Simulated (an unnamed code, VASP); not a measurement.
# Al4Ni3Pd in VASP and in the unnamed code

The input INCAR:

```
SYSTEM = Al4Ni3Pd
PREC = Accurate
ENCUT = 520
EDIFF = 1E-7
ISMEAR = 0
SIGMA = 0.2
LREAL = .False.
LASPH = .True.
NELM = 80
ALGO = Fast
ISIF = 2
LWAVE = .False.
LCHARG = .False.
GGA = PE
NBANDS = 36
```

The input KPOINTS:

```
regular mesh
0
Gamma
  6 6 6
  0 0 0
```

The input POSCAR:

```
Al4Ni3Pd
1.0
   -2.9468547000      2.9468547000      2.9468547000
    2.9468547000     -2.9468547000      2.9468547000
    2.9468547000      2.9468547000     -2.9468547000
Al Ni Pd
4 3 1
Direct
    0.5000000000      1.0000000000      1.0000000000
    1.0000000000      0.0000000000      0.5000000000
    0.5000000000      0.5000000000      0.5000000000
    1.0000000000      0.5000000000      0.0000000000
    1.0000000000      0.5000000000      0.5000000000
    0.5000000000      0.5000000000      0.0000000000
    0.5000000000      0.0000000000      0.5000000000
    0.0000000000      0.0000000000      0.0000000000
```

Input for the unnamed code:

```yaml
crystal:
  lattice:
    - [-2.9468547, 2.9468547, 2.9468547]
    - [2.9468547, -2.9468547, 2.9468547]
    - [2.9468547, 2.9468547, -2.9468547]
  atoms:
    - { symbol: Al, position: [0.5, 1.0, 1.0] }
    - { symbol: Al, position: [1.0, 0.0, 0.5] }
    - { symbol: Al, position: [0.5, 0.5, 0.5] }
    - { symbol: Al, position: [1.0, 0.5, 0.0] }
    - { symbol: Ni, position: [1.0, 0.5, 0.5] }
    - { symbol: Ni, position: [0.5, 0.5, 0.0] }
    - { symbol: Ni, position: [0.5, 0.0, 0.5] }
    - { symbol: Pd, position: [0.0, 0.0, 0.0] }
basis:
  ecutwfc: 420
kpoints:
  mp_grid: { grid: [6, 6, 6] }
hamiltonian:
  xc: pbe
scf:
  occupations: { method: gaussian, width: 0.2 }
  lower_state_search: "off"
output:
  forces: true
  stress: true
  eigenvalues: true
```

Alike in both runs: task single point; functional PBE; k mesh 6 × 6 × 6; occupations gaussian, width 0.2 eV; no spin polarisation.

```csv
,VASP,unnamed code
version,VASP 6.6.1,unnamed code
potentials or method,"VASP PAW PBE potentials, release 64 (Al, Ni, Pd)","scalar-relativistic, plane waves, PAW"
plane-wave cutoff (eV),520,420
valence electrons in the cell,52,84
```

```tsv
	VASP	unnamed code	unnamed code less VASP
gap on the k mesh at the Fermi level (eV)	none	none	-
pressure (GPa)	-0.1	-0.1	0.00
```

A gap of «none» marks a metal or a gap that the smearing closes. VASP's potentials hold 52 valence electrons a cell and the unnamed code's 84, so a difference there can come from the potentials and not from the codes.

How long it took:

|  | VASP | unnamed code |
| --- | --- | --- |
| wall time | not given | 1.4 s |
| run on | 1 core | 4 threads |
| processor | Intel Xeon Platinum 8259CL (Skylake/Cascade Lake) | Arm Neoverse V1 |
| launch command | `mpirun -np 1 vasp_std > vasp.out` | `dft run input.yaml --threads 4 --pin off --max-ram 8192MiB --backend cpu --events-out ev --progress --plain --runs-dir out` |

Each time is that of a single run on a host shared with other jobs, which can slow it. A run may also have computed things that aren't shown. The unnamed code was a development build. These times show the scale of the cost.
